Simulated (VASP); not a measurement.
# LiRe3 (Fm-3m) in VASP: single point with PBE

Aim: the single point of LiRe3 with PBE.

Everything below comes from runs of VASP 6.6.1. Logs are shortened: lines on timing, memory, paths and dates and some standing lists are left out, and cuts for length are marked.

**1. The cell of the first run**

The structure is cubic, space group Fm-3m (No. 225). The conventional cell has a = 6.087 Å, b = 6.087 Å, c = 6.087 Å, α = 90.00°, β = 90.00°, γ = 90.00°. Within 3.5 Å of Li (site symmetry m-3m) lie 14 Re at 2.64 to 3.04 Å. Within 3.5 Å of Re (site symmetry -43m) lie 10 Re at 2.64 to 3.04 Å and 4 Li at 2.64 Å. Re (site symmetry m-3m) has 8 Re at 2.64 Å and 6 Li at 3.04 Å within 3.5 Å.

**2. Single point, PBE**

Input file INCAR:

```
SYSTEM = LiRe3
PREC = Accurate ; ENCUT = 750
EDIFF = 1E-6 ; ISMEAR = 1
SIGMA = 0.1 ; LREAL = .False.
LASPH = .True. ; NELM = 120
ALGO = Normal ; ISIF = 2
LWAVE = .False. ; LCHARG = .False.
GGA = PE ; NBANDS = 20
GGA_COMPAT = .False.
```

Input file KPOINTS:

```
Automatic mesh
0
Gamma
  7 7 7
  0 0 0
```

Input file POSCAR:

```
LiRe3
1.0
    4.3039483431      0.0000000000      0.0000000000
    2.1519741715      3.7273286017      0.0000000000
    2.1519741715      1.2424428672      3.5141591066
Li Re
1 3
Direct
    0.0000000000      0.0000000000      0.0000000000
    0.7500000000      0.7500000000      0.7500000000
    0.2500000000      0.2500000000      0.2500000000
    0.5000000000      0.5000000000      0.5000000000
```

Potentials or basis: VASP PAW PBE potentials, release 64 (Li_sv, Re).

Launch:

```sh
$ cat potpaw_PBE.64/Li_sv/POTCAR potpaw_PBE.64/Re/POTCAR > POTCAR
$ mpirun -np 1 vasp_std > vasp.out
```

OUTCAR:

```text
SYSTEM = LiRe3
   PREC = Accurate
   ENCUT = 750
   EDIFF = 1E-6
   ISMEAR = 1
   LREAL = .False.
   LASPH = .True.
   NELM = 120
   ISIF = 2
   GGA = PE

 ion  position               nearest neighbor table
   1  0.000  0.000  0.000-   2 2.64   3 2.64   2 2.64   3 2.64   2 2.64   3 2.64   2 2.64   3 2.64

   2  0.750  0.750  0.750-   1 2.64   4 2.64   4 2.64   1 2.64   4 2.64   1 2.64   4 2.64   1 2.64
                             3 3.04   3 3.04   3 3.04   3 3.04   3 3.04   3 3.04
   3  0.250  0.250  0.250-   1 2.64   4 2.64   1 2.64   4 2.64   1 2.64   4 2.64   1 2.64   4 2.64
                             2 3.04   2 3.04   2 3.04   2 3.04   2 3.04   2 3.04
   4  0.500  0.500  0.500-   2 2.64   3 2.64   3 2.64   2 2.64   3 2.64   2 2.64   3 2.64   2 2.64

  LATTYP: Found a face centered cubic cell.
 ALAT       =     6.0867021185

  Lattice vectors:

 A1 = (   4.3039483431,   0.0000000000,   0.0000000000)
 A2 = (   2.1519741715,   3.7273286017,   0.0000000000)
 A3 = (   2.1519741715,   1.2424428672,   3.5141591066)

Analysis of symmetry for initial positions (statically):
=====================================================================
 Subroutine PRICEL returns:
 Original cell was already a primitive cell.

 Routine SETGRP: Setting up the symmetry group for a
 face centered cubic supercell.

 Subroutine GETGRP returns: Found 48 space group operations
 (whereof 48 operations were pure point group operations)
 out of a pool of 48 trial point group operations.

The static configuration has the point symmetry O_h .

Analysis of symmetry for dynamics (positions and initial velocities):
=====================================================================
 Subroutine PRICEL returns:
 Original cell was already a primitive cell.

 Routine SETGRP: Setting up the symmetry group for a
 face centered cubic supercell.

 Subroutine GETGRP returns: Found 48 space group operations
 (whereof 48 operations were pure point group operations)
 out of a pool of 48 trial point group operations.

The dynamic configuration has the point symmetry O_h .

 Subroutine INISYM returns: Found 48 space group operations
 (whereof 48 operations are pure point group operations),
 and found     1 'primitive' translations

----------------------------------------------------------------------------------------

                                     Primitive cell
[... 88 lines left out ...]
   ENCUT  =  750.0 eV  55.12 Ry    7.42 a.u.   9.61  9.61  9.61*2*pi/ulx,y,z
   NELM   =    120;   NELMIN=  2; NELMDL= -5     # of ELM steps
   EDIFF  = 0.1E-05   stopping-criterion for ELM
   LREAL  =      F    real-space projection
   EDIFFG = 0.1E-04   stopping-criterion for IOM
   NSW    =      0    number of steps for IOM
   IBRION =     -1    ionic relax: 0-MD 1-quasi-New 2-CG
   NFREE  =      0    steps in history (QN), initial steepest desc. (CG)
   ISIF   =      2    stress and relaxation
   ISYM   =      2    0-nonsym 1-usesym 2-fastsym
   POTIM  = 0.5000    time-step for ionic-motion
   TEBEG  =    0.0;   TEEND  =   0.0 temperature during run
   PSTRESS=    0.0 pullay stress
   NELECT =      24.0000    total number of electrons
   NUPDOWN=      -1.0000    fix difference up-down
   EMIN   =  10.00;   EMAX   =-10.00  energy-range for DOS
   EFERMI =   0.00;   METHOD = LEGACY
   ISMEAR =     1;   SIGMA  =   0.10  broadening in eV -4-tet -1-fermi 0-gaus
   EFERMI_NEDOS =   21; number of points for ismear=-14 and -15
   IALGO  =     38    algorithm
   IMIX   =      4    mixing-type and parameters
     AMIX     =   0.40;   BMIX     =  1.00
     AMIX_MAG =   1.60;   BMIX_MAG =  1.00
  volume/ion in A,a.u.               =      14.09        95.11
  Fermi-wavevector in a.u.,A,eV,Ry     =   1.231544  2.327280 20.635958  1.516700
  Thomas-Fermi vector in A             =   2.366349
   LORBIT       =      0    0 simple, 1 ext, 2 COOP (PROOUT), +10 PAW based schemes
   GGA     = PE    functional components
   LHFCALC =     F    Hartree Fock is set to
   AEXX    =    0.0000 exact exchange contribution
   IVDW    =     0    specifies the selected vdW correction
   LEPSILON=     F    determine dielectric tensor
   LRPA    =     F    only Hartree local field effects (RPA)
 non-spin polarized calculation
 Methfessel and Paxton  Order N= 1 SIGMA  =   0.10
  energy-cutoff  :      750.00
  volume of cell :       56.37
 maximum number of plane-waves:      2685
   NGX = 19   NGY = 19   NGZ = 19

 number of electron      24.0000002 magnetization

 Free energy of the ion-electron system (eV)
  ---------------------------------------------------
  ext. energy  EPLUGINS =         0.00000000
  ---------------------------------------------------
  free energy    TOTEN  =       -38.36253116 eV

  energy without entropy =      -38.36072396  energy(sigma->0) =      -38.36192876

 E-fermi :   6.6843     XC(G=0): -12.6793

 val. band max:        6.6758194575   @ k =  -0.2857   0.1429  -0.0000
 cond. band min:       6.6845229406   @ k =   0.4286   0.1429   0.0000
 fundamental gap:      0.0087034831
 Fermi energy:         6.6843393045

 k-point     1 :       0.0000    0.0000    0.0000
  band No.  band energies     occupation
      1     -38.1628      2.00000
      2      -2.1748      2.00000
      3       1.5537      2.00000
      4       1.5537      2.00000
      5       3.0470      2.00000
      6       3.0470      2.00000
[... 449 lines left out ...]
     19      10.5877      0.00000
     20      10.6686      0.00000

------------------------ aborting loop because EDIFF is reached ----------------------------------------

  FORCE on cell =-STRESS in cart. coord.  units (eV):
  Direction    XX          YY          ZZ          XY          YZ          ZX
  --------------------------------------------------------------------------------------
  -------------------------------------------------------------------------------------
  Total       -0.2553581     -0.2553581     -0.2553581      0.0000000      0.0000000      0.0000000
  in kB       -7.2572821     -7.2572821     -7.2572821      0.0000000      0.0000000      0.0000000
  external PRESSURE =      -7.2572821 kB  Pullay stress =       0.0000000 kB

 VOLUME and BASIS-vectors are now :
 -----------------------------------------------------------------------------
  energy-cutoff  :      750.00
  volume of cell :       56.37
      direct lattice vectors                 reciprocal lattice vectors
     4.303948343  0.000000000  0.000000000     0.232344796 -0.134144331 -0.094854366
     2.151974172  3.727328602  0.000000000     0.000000000  0.268288661 -0.094854366
     2.151974172  1.242442867  3.514159107     0.000000000  0.000000000  0.284563097

 POSITION                                       TOTAL-FORCE (eV/Angst)
 -----------------------------------------------------------------------------------
      0.00000      0.00000      0.00000        -0.000000     -0.000000      0.000000
      6.45592      3.72733      2.63562         0.000000     -0.000000     -0.000000
      2.15197      1.24244      0.87854        -0.000000      0.000000      0.000000
      4.30395      2.48489      1.75708        -0.000000     -0.000000      0.000000
 -----------------------------------------------------------------------------------
    total drift:                                0.000000     -0.000000     -0.000000

  FREE ENERGIE OF THE ION-ELECTRON SYSTEM (eV)
  ---------------------------------------------------
  free  energy   TOTEN  =       -38.3625311580 eV

  energy  without entropy=      -38.3607239647  energy(sigma->0) =      -38.36192876
```

Run time: 43 s. Hardware: 1 thread of Intel Xeon 8481C, shared host; peak memory 0.25 GiB.

Results:

| Quantity | Value |
| --- | --- |
| Free energy | -38.3625 eV |
| Pressure | -0.7 GPa |
| Band gap on the k mesh | zero (bands 12 and 13 overlap by 2.51 eV) |

Caveat: spin-orbit coupling is left out, which moves the levels of the heavy elements.
